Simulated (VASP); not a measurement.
Input of a VASP 6.6.1 run:

File INCAR:

```
ALGO = Normal ; EDIFF = 1E-6
ENCUT = 600 ; GGA = PE
GGA_COMPAT = F ; ISIF = 2
ISMEAR = -1 ; IVDW = 13
LASPH = T ; LCHARG = T
LELF = T ; LREAL = F
LVHAR = T ; LWAVE = F
NBANDS = 11 ; NELM = 120
PREC = Accurate ; SIGMA = 0.05
```

The input KPOINTS:

```
k-points
0
Gamma
  8 8 8
```

Contents of POSCAR:

```
MgSe
1.0
    0.0000000000      2.7211575016      2.7211575016
    2.7211575016      0.0000000000      2.7211575016
    2.7211575016      2.7211575016      0.0000000000
Se Mg
1 1
Direct
    0.5000000000      0.5000000000      0.5000000000
    0.0000000000      0.0000000000      0.0000000000
```

Potentials or basis: VASP PAW PBE potentials, release 64 (Se, Mg).

The run is started by

```console
$ cat potpaw_PBE.64/Se/POTCAR potpaw_PBE.64/Mg/POTCAR > POTCAR
$ mpirun -np 1 vasp_std > vasp.out
```

Q: Estimate the band gap on the k mesh.

A: 1.81 eV, indirect (least direct gap 2.63 eV).

Q: Estimate the dispersion energy per atom.

A: -0.306 eV.

Q: Predict the pressure.

A: -0.1 GPa.

A k mesh can miss the band edges. As with any semilocal functional, this PBE gap is likely too small.

Time and hardware: the PBE+D4 single point behind this (2 atoms in its input) took 13 s of wall time on one MPI rank of Intel Xeon Platinum 8488C (Sapphire Rapids). The host was shared, so the time is rough.
